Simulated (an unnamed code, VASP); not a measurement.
# Ba in VASP and in the unnamed code

```xyz
2
Lattice="0.0000 3.7047 3.7047 3.7047 0.0000 3.7047 3.7047 3.7047 0.0000" Properties=species:S:1:pos:R:3 pbc="T T T"
Ba   -0.9262   -0.9262   -0.9262
Ba    0.9262    0.9262    0.9262
```

Alike in both runs: task single point; functional PBEsol; k mesh 9 × 9 × 9; occupations fermi-dirac, width 0.05 eV; no spin polarisation.

```csv
,VASP,unnamed code
version,VASP 6.6.1,unnamed code
potentials or method,"VASP PAW PBE potentials, release 64 (Ba_sv), cutoff 520 eV","all-electron LAPW, scalar-relativistic"
```

|  | VASP | unnamed code | unnamed code less VASP |
| --- | --- | --- | --- |
| pressure (GPa) | 0.7 | 0.0 | -0.70 |

VASP's potentials were made for PBE, not for PBEsol. The unnamed code ran all-electron here, and VASP with PAW potentials.

Neither program's run includes spin-orbit coupling.

Time and hardware:

|  | VASP | unnamed code |
| --- | --- | --- |
| wall time | not given | 30 s |
| run on | 1 core | 1 thread |
| processor | Intel Xeon Platinum 8259CL (Skylake/Cascade Lake) | Arm Neoverse V1 |
| launch command | `mpirun -np 1 vasp_std > vasp.out` | `dft run input.yaml --threads 1 --pin off --max-ram 2048MiB --backend cpu --events-out ev --progress --plain --runs-dir out` |

Each run was timed once on a host shared with other jobs, which can slow it. A time includes anything else that the run computed. The unnamed code was a development build.
